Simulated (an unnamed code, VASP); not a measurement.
# P in VASP and in the unnamed code

The input INCAR:

```
PREC     = Accurate       # precision mode
ENCUT    = 520            # plane-wave cutoff, eV
EDIFF    = 1E-6           # SCF threshold, eV
ISMEAR   = 0              # smearing method
SIGMA    = 0.05           # smearing width, eV
LREAL    = F              # projectors in reciprocal space
LASPH    = T              # aspherical terms in the spheres
NELM     = 80             # most SCF steps
ALGO     = Normal         # electronic algorithm
ISIF     = 2              # what is computed and relaxed
LWAVE    = F              # write WAVECAR
LCHARG   = F              # write CHGCAR
GGA      = PS             # functional
NBANDS   = 18             # bands
```

KPOINTS

```
regular mesh
0
Gamma
  8 1 6
```

Contents of POSCAR:

```
P
1.0
    3.2843671164      0.0000000000      0.0000000000
    0.0000000000     34.8747471215      0.0000000000
    0.0000000000      0.0000000000      4.7918629625
P
4
Direct
    0.0000000000      0.9696876239      0.5826201324
    0.0000000000      0.0303123761      0.4173798676
    0.5000000000      0.0303123761      0.0826201324
    0.5000000000      0.9696876239      0.9173798676
```

Input for the unnamed code:

```yaml
crystal:
  lattice:
    - [3.2843671164, 0.0, 0.0]
    - [0.0, 34.8747471215, 0.0]
    - [0.0, 0.0, 4.7918629625]
  atoms:
    - { symbol: P, position: [0.0, 0.9696876239, 0.5826201324] }
    - { symbol: P, position: [0.0, 0.0303123761, 0.4173798676] }
    - { symbol: P, position: [0.5, 0.0303123761, 0.0826201324] }
    - { symbol: P, position: [0.5, 0.9696876239, 0.9173798676] }
basis:
  ecutwfc: 420
kpoints:
  mp_grid: { grid: [8, 1, 6] }
hamiltonian:
  xc: pbesol
scf:
  occupations: { method: gaussian, width: 0.05 }
output:
  forces: true
  stress: true
  eigenvalues: true
```

Change from the starting cell: strain +0.000 along x and y, +0.080 along z, atoms carried along.

Alike in both runs: task single point; functional PBEsol; k mesh 8 × 1 × 6; occupations gaussian, width 0.05 eV; no spin polarisation.

|  | VASP | unnamed code |
| --- | --- | --- |
| version | VASP 6.6.1 | unnamed code |
| potentials or method | VASP PAW PBE potentials, release 64 (P) | scalar-relativistic, plane waves, PAW |
| plane-wave cutoff (eV) | 520 | 420 |
| valence electrons in the cell | 20 | 20 |

```csv
,VASP,unnamed code,unnamed code less VASP
gap on the k mesh at the Fermi level (eV),1.16,1.14,-0.023
least direct gap on the mesh (eV),1.28,1.27,-0.019
rms of the force components (eV/Å),0.620,0.613,-0.0071
```

VASP's potentials were made for PBE, not for PBEsol. Atom by atom the forces differ by 0.012 eV/Å (rms over components).

Run times:

- unnamed code: 4 s of wall time on 2 threads of an AMD EPYC 7R43 (Zen 3), started by `dft run input.yaml --threads 2 --pin off --max-ram 5120MiB --backend cpu --events-out ev --progress --plain --runs-dir out`.

Each time is that of a single run on a shared host, so it is rough. A time includes anything else that the run computed. The unnamed code was a development build.
